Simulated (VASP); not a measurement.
# In2O (P-3m1) in VASP: relaxation of shape and atoms at fixed volume with PBE

Aim: the relaxation of shape and atoms at fixed volume of In2O with PBE.

Program: VASP 6.6.1. These are calculated values, not measurements. Logs are shortened: lines on timing, memory, paths and dates and some standing lists are left out, and cuts for length are marked.

**1. The cell of the first run**

It takes space group P-3m1 (No. 164, trigonal). Conventional cell: a = 3.410 Å, b = 3.410 Å, c = 12.619 Å, α = 90.00°, β = 90.00°, γ = 120.00°. Within 3.0 Å of In (site symmetry 3m) lie 3 O at 2.19 Å and 1 In at 2.96 Å. In (site symmetry 3m) has 1 O at 2.41 Å within 3.2 Å. Within 2.9 Å of O (site symmetry 3m) lie 4 In at 2.19 to 2.41 Å.

**2. Relaxation of shape and atoms at fixed volume, PBE (21.18 Å³/atom)**

The input, INCAR:

```
  ALGO = Normal
  EDIFF = 1E-7
  EDIFFG = -0.001
  ENCUT = 600
  GGA = PE
  IBRION = 2
  ISIF = 4
  ISMEAR = -1
  LASPH = T
  LCHARG = F
  LREAL = F
  LWAVE = F
  NELM = 100
  NSW = 80
  PREC = Accurate
  SIGMA = 0.15
```

The input, KPOINTS:

```
k-points
0
Gamma
  12 12 4
```

The input, POSCAR:

```
In2O
1.0
    3.4100142269      0.0000000000      0.0000000000
   -1.7050071135      2.9531589478      0.0000000000
    0.0000000000      0.0000000000     12.6186449668
In O
4 2
Direct
    0.0000000000      0.0000000000      0.3826865678
    0.0000000000      0.0000000000      0.6173134322
    0.6666666667      0.3333333333      0.1160367302
    0.3333333333      0.6666666667      0.8839632698
    0.6666666667      0.3333333333      0.3070936534
    0.3333333333      0.6666666667      0.6929063466
```

Potentials or basis: VASP PAW PBE potentials, release 64 (In_d, O).

Started as:

```bash
> cat potpaw_PBE.64/In_d/POTCAR potpaw_PBE.64/O/POTCAR > POTCAR
> mpirun -np 1 vasp_std > vasp.out
```

OUTCAR:

```text
EDIFF = 1E-7
   EDIFFG = -0.001
   ENCUT = 600
   GGA = PE
   IBRION = 2
   ISIF = 4
   ISMEAR = -1
   LASPH = T
   LREAL = F
   NELM = 100
   NSW = 80
   PREC = Accurate

 ion  position               nearest neighbor table
   1  0.000  0.000  0.383-   5 2.19   5 2.19   5 2.19   2 2.96   3 3.90   3 3.90   3 3.90
   2  0.000  0.000  0.617-   6 2.19   6 2.19   6 2.19   1 2.96   4 3.90   4 3.90   4 3.90
   3  0.667  0.333  0.116-   5 2.41   4 3.53   4 3.53   4 3.53   1 3.90   1 3.90   1 3.90
   4  0.333  0.667  0.884-   6 2.41   3 3.53   3 3.53   3 3.53   2 3.90   2 3.90   2 3.90
   5  0.667  0.333  0.307-   1 2.19   1 2.19   1 2.19   3 2.41
   6  0.333  0.667  0.693-   2 2.19   2 2.19   2 2.19   4 2.41

  LATTYP: Found a hexagonal cell.
 ALAT       =     3.4100142269
 C/A-ratio  =     3.7004669562

  Lattice vectors:

 A1 = (   3.4100142269,   0.0000000000,   0.0000000000)
 A2 = (  -1.7050071135,   2.9531589478,   0.0000000000)
 A3 = (   0.0000000000,   0.0000000000,  12.6186449668)

Analysis of symmetry for initial positions (statically):
=====================================================================
 Subroutine PRICEL returns:
 Original cell was already a primitive cell.

 Routine SETGRP: Setting up the symmetry group for a
 hexagonal supercell.

 Subroutine GETGRP returns: Found 12 space group operations
 (whereof 12 operations were pure point group operations)
 out of a pool of 24 trial point group operations.

The static configuration has the point symmetry D_3d.

Analysis of symmetry for dynamics (positions and initial velocities):
=====================================================================
 Subroutine PRICEL returns:
 Original cell was already a primitive cell.

 Routine SETGRP: Setting up the symmetry group for a
 hexagonal supercell.

 Subroutine GETGRP returns: Found 12 space group operations
 (whereof 12 operations were pure point group operations)
 out of a pool of 24 trial point group operations.

The dynamic configuration has the point symmetry D_3d.

 Subroutine INISYM returns: Found 12 space group operations
 (whereof 12 operations are pure point group operations),
 and found     1 'primitive' translations

----------------------------------------------------------------------------------------

                                     Primitive cell

  volume of cell :     127.0737

  direct lattice vectors                    reciprocal lattice vectors
     3.410014227  0.000000000  0.000000000     0.293253908  0.169310223  0.000000000
    -1.705007114  2.953158948  0.000000000     0.000000000  0.338620446  0.000000000
     0.000000000  0.000000000 12.618644967     0.000000000  0.000000000  0.079247812

[... 116 lines left out ...]
   GGA     = PE    functional components
   LHFCALC =     F    Hartree Fock is set to
   AEXX    =    0.0000 exact exchange contribution
   IVDW    =     0    specifies the selected vdW correction
   LEPSILON=     F    determine dielectric tensor
   LRPA    =     F    only Hartree local field effects (RPA)
 conjugate gradient relaxation of ions
 non-spin polarized calculation
  energy-cutoff  :      600.00
  volume of cell :      127.07
 maximum number of plane-waves:      4275
   NGX = 13   NGY = 13   NGZ = 51

--------------------------------------- Ionic step        1  -------------------------------------------

 number of electron      64.0000007 magnetization

 Free energy of the ion-electron system (eV)
  ---------------------------------------------------
  ext. energy  EPLUGINS =         0.00000000
  ---------------------------------------------------
  free energy    TOTEN  =       -24.78703017 eV

  energy without entropy =      -24.66922612  energy(sigma->0) =      -24.72812814

------------------------ aborting loop because EDIFF is reached ----------------------------------------

  FORCE on cell =-STRESS in cart. coord.  units (eV):
  Direction    XX          YY          ZZ          XY          YZ          ZX
  --------------------------------------------------------------------------------------
  -------------------------------------------------------------------------------------
  Total        1.0953945      1.0953945      1.0143129     -0.0000000      0.0000000     -0.0000000
  in kB       13.8110087     13.8110087     12.7887115     -0.0000000      0.0000000     -0.0000000
  external PRESSURE =      13.4702430 kB  Pullay stress =       0.0000000 kB
[... 101 lines left out ...]
  FREE ENERGIE OF THE ION-ELECTRON SYSTEM (eV)
  ---------------------------------------------------
  free  energy   TOTEN  =       -24.7902230660 eV

  energy  without entropy=      -24.6698338242  energy(sigma->0) =      -24.73002845

[... ionic steps 4 to 9 ...]

--------------------------------------- Ionic step       10  -------------------------------------------

 number of electron      64.0000007 magnetization

------------------------ aborting loop because EDIFF is reached ----------------------------------------
[... 75 lines left out ...]
--------------------------------------- Ionic step       12  -------------------------------------------

 number of electron      64.0000006 magnetization

 Free energy of the ion-electron system (eV)
  ---------------------------------------------------
  ext. energy  EPLUGINS =         0.00000000
  ---------------------------------------------------
  free energy    TOTEN  =       -24.79171573 eV

  energy without entropy =      -24.67245579  energy(sigma->0) =      -24.73208576

 E-fermi :   6.7558     XC(G=0):  -9.9520

 val. band max:        6.7529252842   @ k =  -0.0833   0.3333   0.2500
 cond. band min:       6.8119890490   @ k =   0.3333  -0.0000   0.5000
 fundamental gap:      0.0590637648
 Fermi energy:         6.7557958784

 k-point     1 :       0.0000    0.0000    0.0000
  band No.  band energies     occupation
      1     -12.8746      2.00000
      2     -12.8652      2.00000
      3      -8.5792      2.00000
      4      -8.5048      2.00000
      5      -8.5048      2.00000
      6      -8.4969      2.00000
[... 973 lines left out ...]
     37      12.0454      0.00000
     38      13.3833      0.00000

 [... further k-points ...]

------------------------ aborting loop because EDIFF is reached ----------------------------------------

  FORCE on cell =-STRESS in cart. coord.  units (eV):
  Direction    XX          YY          ZZ          XY          YZ          ZX
  --------------------------------------------------------------------------------------
  -------------------------------------------------------------------------------------
  Total        0.6948073      0.6948073      0.6927985     -0.0000000      0.0000000      0.0000000
  in kB        8.7603048      8.7603048      8.7349773     -0.0000000      0.0000000      0.0000000
  external PRESSURE =       8.7518623 kB  Pullay stress =       0.0000000 kB
[... 21 lines left out ...]
  FREE ENERGIE OF THE ION-ELECTRON SYSTEM (eV)
  ---------------------------------------------------
  free  energy   TOTEN  =       -24.7917157339 eV

  energy  without entropy=      -24.6724557877  energy(sigma->0) =      -24.73208576

 reached required accuracy - stopping structural energy minimisation
```

Wall time 89 min (1 thread of AMD EPYC 7R43 (Zen 3), shared host); peak memory 0.48 GiB.

Results:

```
Free energy               : -24.7917 eV
Energy gained by relaxing : 0.8 meV/atom
Ionic steps               : 12
Pressure after relaxing   : 0.9 GPa
Band gap on the k mesh    : zero (bands 32 and 33 overlap by 1.49 eV)
```

The path:
| step | energy change (eV) | largest force (eV/Å) | pressure (GPa) | volume (Å³) |
| --- | --- | --- | --- | --- |
| 1 | 0.0000 | 0.1663 | 1.35 | 127.07 |
| 2 | -0.0030 | 0.0540 | 1.11 | 127.07 |
| 3 | -0.0032 | 0.0359 | 1.03 | 127.07 |
| 4 | -0.0036 | 0.0281 | 1.00 | 127.07 |
| 5 | -0.0040 | 0.0290 | 0.93 | 127.07 |
| 6 | -0.0043 | 0.0228 | 0.92 | 127.07 |
| 7 | -0.0047 | 0.0044 | 0.89 | 127.07 |
| 8 | -0.0047 | 0.0049 | 0.88 | 127.07 |
| 9 | -0.0047 | 0.0038 | 0.88 | 127.07 |
| 10 | -0.0047 | 0.0049 | 0.87 | 127.07 |
| 11 | -0.0047 | 0.0012 | 0.87 | 127.07 |
| 12 | -0.0047 | 0.0004 | 0.88 | 127.07 |

Final structure:
```xyz
6
Lattice="3.4069 0.0000 0.0000 -1.7035 2.9505 0.0000 0.0000 0.0000 12.6417" Properties=species:S:1:pos:R:3 pbc="T T T"
In    0.0000    0.0000    4.8377
In    0.0000    0.0000    7.8040
In    1.7035    0.9835    1.4516
In    0.0000    1.9670   11.1901
O     1.7035    0.9835    3.8529
O     0.0000    1.9670    8.7888
```

Caveat: spin-orbit coupling is left out, which moves the levels of the heavy elements.

The gap in the log of VASP goes by the Fermi energy; the results here count the filled bands.